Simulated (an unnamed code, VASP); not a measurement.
**NaCl in VASP and in the unnamed code**

File INCAR:

```
ALGO = Normal
EDIFF = 1E-7
ENCUT = 520
GGA = PS
ISIF = 2
ISMEAR = -1
IVDW = 13
LASPH = True
LCHARG = False
LREAL = False
LWAVE = False
NBANDS = 14
NELM = 60
PREC = Accurate
SIGMA = 0.05
```

The input KPOINTS:

```
k-points
0
Gamma
  8 8 8
```

POSCAR

```
NaCl
1.0
    3.5021900000      0.0000000000      0.0000000000
    0.0000000000      3.5021900000      0.0000000000
    0.0000000000      0.0000000000      3.5021900000
Cl Na
1 1
Direct
    0.5000000000      0.5000000000      0.5000000000
    0.0000000000      0.0000000000      0.0000000000
```

The input input.yaml:

```yaml
crystal:
  lattice:
    - [3.50219, 0.0, 0.0]
    - [0.0, 3.50219, 0.0]
    - [0.0, 0.0, 3.50219]
  atoms:
    - { symbol: Cl, position: [0.5, 0.5, 0.5] }
    - { symbol: Na, position: [0.0, 0.0, 0.0] }
hamiltonian:
  xc: pbesol
  pseudopotentials: { kind: paw }
  dispersion: d4
kpoints:
  mp_grid: { grid: [8, 8, 8] }
scf:
  occupations: { method: fermi_dirac, width: 0.05 }
output:
  forces: true
  stress: true
  eigenvalues: true
```

Alike in both runs: task single point; functional PBEsol; dispersion D4; k mesh 8 × 8 × 8; occupations fermi-dirac, width 0.05 eV; no spin polarisation.

```csv
,VASP,unnamed code
version,VASP 6.6.1,unnamed code
potentials or method,"VASP PAW PBE potentials, release 64 (Cl, Na_pv)",unnamed-code PAW
plane-wave cutoff (eV),520,420
valence electrons in the cell,14,16
```

```tsv
	VASP	unnamed code	unnamed code less VASP
gap on the k mesh at the Fermi level (eV)	3.84	3.84	+0.003
least direct gap on the mesh (eV)	4.34	4.34	+0.003
pressure (GPa)	-1.7	-1.7	+0.01
```

VASP's potentials were made for PBE, not for PBEsol. VASP's potentials hold 14 valence electrons a cell and the unnamed code's 16, so a difference there can come from the potentials and not from the codes.

Run times:

|  | VASP | unnamed code |
| --- | --- | --- |
| wall time | not given | 1.1 s |
| run on | 1 core | 2 threads |
| processor | AMD EPYC 9R14 (Zen 4) | Intel Xeon at 2.7 GHz |
| launch command | `mpirun -np 1 vasp_std > vasp.out` | `dft run input.yaml --threads 2 --pin off --max-ram 5632MiB --backend cpu --events-out ev --progress --plain --runs-dir out` |

Each run was timed once on a shared host, so it is rough. A run may also have computed things that aren't shown. The unnamed code was a development build. These times show the scale of the cost.
